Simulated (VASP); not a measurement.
Crystal: Cs.

```
Cs
1.0
    -2.75008    2.75008    4.09724
     2.75008   -2.75008    4.09724
     2.75008    2.75008   -4.09724
Cs
1
Direct
  0.00000 0.00000 0.00000
```

- Program: VASP 6.6.1
- Task: relaxation of cell and atoms
- Functional: LDA
- Potentials or basis: VASP PAW LDA potentials, release 64 (Cs_sv)
- Cutoff: 600 eV
- k mesh: 7 × 7 × 7
- Occupations: fermi-dirac, width 0.05 eV
- Spin: no spin polarisation

At the start: pressure -0.4 GPa; volume 123.95 Å³/atom.

Task: How do energy, volume and symmetry change on relaxing?

Result: Over 10 steps the energy falls by 44.8 meV/atom and the volume is 96.28 Å³/atom (-22.3 %); space group I4/mmm (No. 139, to 0.1 Å) before, Fm-3m (No. 225, to 0.1 Å).

Step by step:
```csv
step,energy change (eV),largest force (eV/Å),pressure (GPa),volume (Å³)
1,0.0000,0.0000,-0.42,123.95
2,-0.0141,0.0000,-0.37,118.26
3,-0.0399,0.0000,-0.17,103.75
4,-0.0105,0.0000,0.71,78.38
5,-0.0443,0.0000,-0.03,97.05
6,-0.0445,0.0000,0.01,95.70
7,-0.0444,0.0000,-0.01,96.22
8,-0.0445,0.0000,-0.01,96.23
9,-0.0446,0.0000,0.00,96.25
10,-0.0448,0.0000,-0.01,96.28
```

Final structure:
```
Cs
1.0
    -2.56130    2.56130    3.66917
     2.56130   -2.56130    3.66917
     2.56130    2.56130   -3.66917
Cs
1
Cartesian
  0.0000 0.0000 0.0000
```

Caveat: the volume moved by over 15 % at a fixed basis, so the end points are rough.

The LDA cell relaxation behind this took 3.6 min (wall time) on one MPI rank of Intel Xeon Platinum 8259CL (Skylake/Cascade Lake). The command was `mpirun -np 1 vasp_std > vasp.out`. The host was shared with other jobs, which can slow a run.
